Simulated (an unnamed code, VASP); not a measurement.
# Two plane-wave programs on HfH2F2

```
Hf H F
1.0
    -2.20880    2.20880    3.01829
     2.20880   -2.20880    3.01829
     2.20880    2.20880   -3.01829
Hf H F
1 2 2
Cartesian
  0.0000 0.0000 0.0000
  0.0000 2.2088 1.5091
  2.2088 0.0000 1.5091
  0.0000 0.0000 1.9202
  0.0000 0.0000 4.1164
```

Change from the starting cell: species swapped into the NdNi2Sn2 type (I4/mmm, No. 139).

Alike in both runs: functional PBE; k mesh 6 × 6 × 6; occupations gaussian, width 0.1 eV; no spin polarisation.

The unnamed code relaxed the structure, and its values are those at the end. VASP's run is a single point on that final structure, the one shown.

|  | VASP | unnamed code |
| --- | --- | --- |
| version | VASP 6.6.1 | unnamed code |
| potentials or method | VASP PAW PBE potentials, release 64 (Hf_pv, H, F) | scalar-relativistic, plane waves, PAW |
| plane-wave cutoff (eV) | 520 | 420 |
| valence electrons in the cell | 26 | 42 |

VASP gave:

```
gap on the k mesh at the Fermi level (eV) : none
pressure (GPa)                            : -0.9
rms of the force components (eV/Å)        : 0.072
```

What did the unnamed code give for the same quantities?

gap on the k mesh at the Fermi level (eV): none; pressure (GPa): 0.3; rms of the force components (eV/Å): 0.001.

A gap of «none» marks a metal or a gap that the smearing closes. VASP's potentials hold 26 valence electrons a cell and the unnamed code's 42, so a difference there can come from the potentials and not from the codes.

Neither program's run includes spin-orbit coupling.

Time and hardware:

- unnamed code: 60 s of wall time on 1 thread of an Arm Neoverse V1, started by `dft run input.yaml --threads 1 --pin off --max-ram 2560MiB --backend cpu --events-out ev --progress --plain --runs-dir out`.

Each run was timed once on a host shared with other jobs, which can slow it. The unnamed code's time covers its whole relaxation, of 18 steps. The unnamed code was a development build. These times show the scale of the cost.
